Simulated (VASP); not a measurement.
P: single point with r2SCAN

System: P, a slab with vacuum.

```
CELL_PARAMETERS angstrom
3.33984 0.00000 0.00000
0.00000 35.38148 0.00000
0.00000 0.00000 4.59440
ATOMIC_POSITIONS crystal
P 0.00000 0.97013 0.59148
P 0.00000 0.02987 0.40852
P 0.50000 0.02987 0.09148
P 0.50000 0.97013 0.90852
```

This cell differs from its parent crystal: biaxial strain in the a-b plane: +1.5 %.

```yaml
Program: VASP 6.6.1
Task: single point
Functional: r2SCAN
Potentials_or_basis: VASP PAW PBE potentials, release 64 (P)
Cutoff: 520 eV
k_mesh: 8 × 1 × 6
Occupations: gaussian, width 0.02 eV
Spin: no spin polarisation
Dipole_correction: no
Further_INCAR_settings: ALGO = Normal; EDIFF = 1e-07; NBANDS = 18
```

```
Largest force          : 0.287 eV/Å
Band gap on the k mesh : 1.00 eV
```

Forces in eV/Å, atoms in the order of the input:
```
P    0.000  0.284 -0.042
P    0.000 -0.284  0.042
P    0.000 -0.284 -0.042
P    0.000  0.284  0.042
```

Levels at points of the mesh, in eV from the valence-band top:
| k point | band 8 | band 9 | band 10 | band 11 | band 12 | band 13 |
| --- | --- | --- | --- | --- | --- | --- |
| (0.00, 0.00, 0.00) | -2.24 | -1.71 | 0.00 | 1.00 | 1.62 | 2.65 |
| (0.50, 0.00, 0.00) | -2.87 | -2.06 | -2.06 | 1.48 | 1.48 | 2.48 |
| (0.00, 0.00, 0.50) | -3.03 | -1.34 | -1.34 | 2.11 | 2.11 | 3.78 |
| (0.50, 0.00, 0.50) | -4.73 | -1.24 | -1.24 | 2.49 | 2.49 | 4.26 |

It took 15 min on 1 thread of Intel(R) Xeon(R) 6975P-C (Granite Rapids), on a shared host, peak memory 0.75 GiB.

Caveat: the cell differs from its parent crystal (biaxial strain in the a-b plane: +1.5 %); there is no dipole correction, which matters where the two faces differ; the PAW data sets were made with another functional, which shifts forces and pressure a little.
